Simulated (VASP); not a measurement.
# SiO2 (P1) in VASP: notebook, part 2 of 2

VASP 6.6.1. The steps go on from the part before.

## Step 3: Single point, PBE+D3(BJ)

This run uses another cell than the first one, of 9.08 Å³/atom.

Input file INCAR:

```
PREC = Accurate
ENCUT = 600
EDIFF = 1E-6
ISMEAR = 0
SIGMA = 0.05
LREAL = False
LASPH = True
NELM = 120
ALGO = Normal
ISIF = 2
LWAVE = False
LCHARG = False
GGA = PE
IVDW = 12
NBANDS = 34
GGA_COMPAT = False
```

Input file KPOINTS:

```
Automatic mesh
0
Gamma
  6 6 4
```

Input file POSCAR:

```
SiO2
1.0
    4.1798594117     -0.2458740830      0.0000000000
   -2.3028629079      3.7428014763      0.0000000000
    0.0000000000      0.0000000000      5.4226224950
Si O
3 6
Direct
    0.4662493943      0.0000000000      0.6666666667
    0.0000000000      0.4662493943      0.3333333333
    0.5337506057      0.5337506057      0.0000000000
    0.2737061067      0.4101938265      0.2200185250
    0.5898061735      0.8635122802      0.8866851916
    0.1364877198      0.7262938933      0.5533518583
    0.4101938265      0.2737061067      0.7799814750
    0.8635122802      0.5898061735      0.1133148084
    0.7262938933      0.1364877198      0.4466481417
```

Potentials or basis: VASP PAW PBE potentials, release 64 (Si, O).

Run with:

```console
$ cat potpaw_PBE.64/Si/POTCAR potpaw_PBE.64/O/POTCAR > POTCAR
$ mpirun -np 1 vasp_std > vasp.out
```

OUTCAR:

```text
PREC = Accurate
   ENCUT = 600
   EDIFF = 1E-6
   ISMEAR = 0
   LREAL = False
   LASPH = True
   NELM = 120
   ISIF = 2
   GGA = PE
   IVDW = 12
 IVDW          = 12

 ion  position               nearest neighbor table
   1  0.466  0.000  0.667-   6 1.35   7 1.48   9 1.49   5 1.55   2 2.69   2 2.71   3 2.84   3 2.87

   2  0.000  0.466  0.333-   9 1.37   4 1.44   6 1.52   8 1.55   1 2.69   1 2.71   3 2.75   3 2.80

   3  0.534  0.534  0.000-   8 1.40   5 1.46   4 1.49   7 1.52   2 2.75   2 2.80   1 2.84   1 2.87

   4  0.274  0.410  0.220-   2 1.44   3 1.49
   5  0.590  0.864  0.887-   3 1.46   1 1.55
   6  0.136  0.726  0.553-   1 1.35   2 1.52
   7  0.410  0.274  0.780-   1 1.48   3 1.52
   8  0.864  0.590  0.113-   3 1.40   2 1.55
   9  0.726  0.136  0.447-   2 1.37   1 1.49

  LATTYP: Found a simple monoclinic cell.
 ALAT       =     3.9688306929
 B/A-ratio  =     1.3663022977
 C/A-ratio  =     1.0549920320
 COS(beta)  =    -0.4203784415

  Lattice vectors:

 A1 = (   1.8769965038,   3.4969273933,   0.0000000000)
 A2 = (   0.0000000000,   0.0000000000,  -5.4226224950)
 A3 = (  -4.1798594117,   0.2458740830,   0.0000000000)

Analysis of symmetry for initial positions (statically):
=====================================================================
 Subroutine PRICEL returns:
 Original cell was already a primitive cell.

 Routine SETGRP: Setting up the symmetry group for a
 simple monoclinic supercell.

 Subroutine GETGRP returns: Found  1 space group operations
 (whereof  1 operations were pure point group operations)
 out of a pool of  4 trial point group operations.

The static configuration has the point symmetry C_1 .

Analysis of symmetry for dynamics (positions and initial velocities):
=====================================================================
 Subroutine PRICEL returns:
 Original cell was already a primitive cell.

 Routine SETGRP: Setting up the symmetry group for a
 simple monoclinic supercell.

 Subroutine GETGRP returns: Found  1 space group operations
 (whereof  1 operations were pure point group operations)
 out of a pool of  4 trial point group operations.

The dynamic configuration has the point symmetry C_1 .

 Subroutine INISYM returns: Found  1 space group operations
 (whereof  1 operations are pure point group operations),
 and found     1 'primitive' translations

----------------------------------------------------------------------------------------

                                     Primitive cell

  volume of cell :      81.7632

  direct lattice vectors                    reciprocal lattice vectors
     4.179859412 -0.245874083  0.000000000     0.248226513  0.152728279  0.000000000
    -2.302862908  3.742801476  0.000000000     0.016306627  0.277212653  0.000000000
     0.000000000  0.000000000  5.422622495     0.000000000  0.000000000  0.184412616

  length of vectors
     4.187084757  4.394512540  5.422622495     0.291448673  0.277691845  0.184412616

  position of ions in fractional coordinates (direct lattice)
     0.466249394  0.000000000  0.666666667
     1.000000000  0.466249394  0.333333333
     0.533750606  0.533750606  0.000000000
     0.273706107  0.410193826  0.220018525
[... 68 lines left out ...]
 -0.166667  0.000000  0.250000      2.000000
  0.333333  0.000000  0.250000      2.000000
 [... further k-points ...]
   k-points           NKPTS =     76   k-points in BZ     NKDIM =     76   number of bands    NBANDS=     34
   number of dos      NEDOS =    301   number of ions     NIONS =      9
   total plane-waves  NPLWV =  62208
   dimension x,y,z NGX =    36 NGY =   36 NGZ =   48
   dimension x,y,z NGXF=    72 NGYF=   72 NGZF=   96
   ions per type =               3   6
   NGX,Y,Z   is equivalent  to a cutoff of  14.29, 13.62, 14.72 a.u.
   NGXF,Y,Z  is equivalent  to a cutoff of  28.59, 27.24, 29.43 a.u.
 SYSTEM =  unknown system
   PREC   = accura    normal or accurate (medium, high low for compatibility)
   ISTART =      0    job   : 0-new  1-cont  2-samecut
   ICHARG =      2    charge: 1-file 2-atom 10-const
   ISPIN  =      1    spin polarized calculation?
   LNONCOLLINEAR =      F non collinear calculations
   LSORBIT =      F    spin-orbit coupling
   LASPH  =      T    aspherical Exc in radial PAW
   ENCUT  =  600.0 eV  44.10 Ry    6.64 a.u.   8.36  8.78 10.83*2*pi/ulx,y,z
   NELM   =    120;   NELMIN=  2; NELMDL= -5     # of ELM steps
   EDIFF  = 0.1E-05   stopping-criterion for ELM
   LREAL  =      F    real-space projection
   EDIFFG = 0.1E-04   stopping-criterion for IOM
   NSW    =      0    number of steps for IOM
   IBRION =     -1    ionic relax: 0-MD 1-quasi-New 2-CG
   NFREE  =      0    steps in history (QN), initial steepest desc. (CG)
   ISIF   =      2    stress and relaxation
   ISYM   =      2    0-nonsym 1-usesym 2-fastsym
   POTIM  = 0.5000    time-step for ionic-motion
   TEBEG  =    0.0;   TEEND  =   0.0 temperature during run
   PSTRESS=    0.0 pullay stress
   NELECT =      48.0000    total number of electrons
   NUPDOWN=      -1.0000    fix difference up-down
   EMIN   =  10.00;   EMAX   =-10.00  energy-range for DOS
   EFERMI =   0.00;   METHOD = LEGACY
   ISMEAR =     0;   SIGMA  =   0.05  broadening in eV -4-tet -1-fermi 0-gaus
   EFERMI_NEDOS =   21; number of points for ismear=-14 and -15
   IALGO  =     38    algorithm
   IMIX   =      4    mixing-type and parameters
     AMIX     =   0.40;   BMIX     =  1.00
     AMIX_MAG =   1.60;   BMIX_MAG =  1.00
  volume/ion in A,a.u.               =       9.08        61.31
  Fermi-wavevector in a.u.,A,eV,Ry     =   1.370785  2.590407 25.566036  1.879051
  Thomas-Fermi vector in A             =   2.496540
   LORBIT       =      0    0 simple, 1 ext, 2 COOP (PROOUT), +10 PAW based schemes
   GGA     = PE    functional components
   LHFCALC =     F    Hartree Fock is set to
   AEXX    =    0.0000 exact exchange contribution
   IVDW    =    12    specifies the selected vdW correction
   LEPSILON=     F    determine dielectric tensor
   LRPA    =     F    only Hartree local field effects (RPA)
 non-spin polarized calculation
 Gauss-broadening in eV      SIGMA  =   0.05
  energy-cutoff  :      600.00
  volume of cell :       81.76
 maximum number of plane-waves:      2758
 NGX is ok and might be reduce to    36
   NGX = 17   NGY = 17   NGZ = 21

 number of electron      47.9999994 magnetization

 Free energy of the ion-electron system (eV)
  ---------------------------------------------------
  ext. energy  EPLUGINS =         0.00000000
  ---------------------------------------------------
  free energy    TOTEN  =       -59.97947994 eV

  energy without entropy =      -59.97947994  energy(sigma->0) =      -59.97947994

 E-fermi :   4.4524     XC(G=0): -10.7744

 val. band max:        4.1516289583   @ k =   0.5000   0.0000   0.0000
 cond. band min:      11.6024512470   @ k =   0.0000   0.0000   0.0000
 fundamental gap:      7.4508222887
 Fermi energy:         4.4523831483

 k-point     1 :       0.0000    0.0000    0.0000
  band No.  band energies     occupation
      1     -17.3021      2.00000
      2     -15.5335      2.00000
      3     -14.8768      2.00000
      4     -13.8249      2.00000
      5     -13.5877      2.00000
      6     -13.3131      2.00000
[... 877 lines left out ...]
     33      18.1477      0.00000
     34      18.6618      0.00000

 [... further k-points ...]

------------------------ aborting loop because EDIFF is reached ----------------------------------------

 Edisp (eV)   -1.84316

 E8    (eV) :    -0.6363

  FORCE on cell =-STRESS in cart. coord.  units (eV):
  Direction    XX          YY          ZZ          XY          YZ          ZX
  --------------------------------------------------------------------------------------
  -------------------------------------------------------------------------------------
  Total      64.25783    64.87239    49.50860    12.48092    -0.01378    -1.52542
  in kB    1259.15338  1271.19585   970.13735   244.56775    -0.27007   -29.89108
  external pressure =     1166.83 kB  Pullay stress =        0.00 kB

 VOLUME and BASIS-vectors are now :
 -----------------------------------------------------------------------------
  energy-cutoff  :      600.00
  volume of cell :       81.76
      direct lattice vectors                 reciprocal lattice vectors
     4.179859412 -0.245874083  0.000000000     0.248226513  0.152728279  0.000000000
    -2.302862908  3.742801476  0.000000000     0.016306627  0.277212653  0.000000000
     0.000000000  0.000000000  5.422622495     0.000000000  0.000000000  0.184412616

 POSITION                                       TOTAL-FORCE (eV/Angst)
 -----------------------------------------------------------------------------------
      1.94886     -0.11464      3.61508         7.634953      6.818443      8.360681
     -1.07371      1.74508      1.80754        -1.639304      9.872263     -4.268531
      1.00185      1.86649      0.00000        -5.132524     -2.590428     -3.985379
      0.19943      1.46798      1.19308         4.499212     -3.550031      0.736274
      0.47676      3.08694      4.80816        -0.804868      6.215301     -0.941009
     -1.10206      2.68482      3.00062       -11.191902    -10.054681     -4.433646
      1.08424      0.92357      4.22955        -3.815232      1.453218     -0.807692
      2.25112      1.99521      0.61446        11.111397      3.066056      3.346071
      2.72149      0.33227      2.42200        -0.661732    -11.230141      1.993232
 -----------------------------------------------------------------------------------
    total drift:                               -0.000634      0.000086      0.000066

  FREE ENERGIE OF THE ION-ELECTRON SYSTEM (eV)
  ---------------------------------------------------
  free  energy   TOTEN  =       -61.8226368949 eV

  energy  without entropy=      -61.8226368949  energy(sigma->0) =      -61.82263689
```

It took 3.2 min on 1 thread of Oxide Virtual Turin-like, shared host; peak memory 0.32 GiB.

Results:

* Free energy: -61.8226 eV
* Pressure: 116.7 GPa
* Largest force: 15.685 eV/Å
* Band gap on the k mesh: 7.45 eV (least direct gap 7.82 eV)
* Dispersion energy per atom: -0.205 eV

Forces on the atoms (eV/Å):
```
Si    7.635   6.818   8.361
Si   -1.639   9.872  -4.269
Si   -5.133  -2.590  -3.985
O     4.499  -3.550   0.736
O    -0.805   6.215  -0.941
O   -11.192 -10.055  -4.434
O    -3.815   1.453  -0.808
O    11.111   3.066   3.346
O    -0.662 -11.230   1.993
```

Stress tensor (GPa, compression positive):
```
125.92  24.46  -2.99
 24.46 127.12  -0.03
 -2.99  -0.03  97.01
```

Caveat: the stress differs along the axes, from 97 to 127 GPa; forces of over 1 eV/Å act on the atoms, so gaps and moduli don't describe the material at rest. A k mesh can miss the band edges.
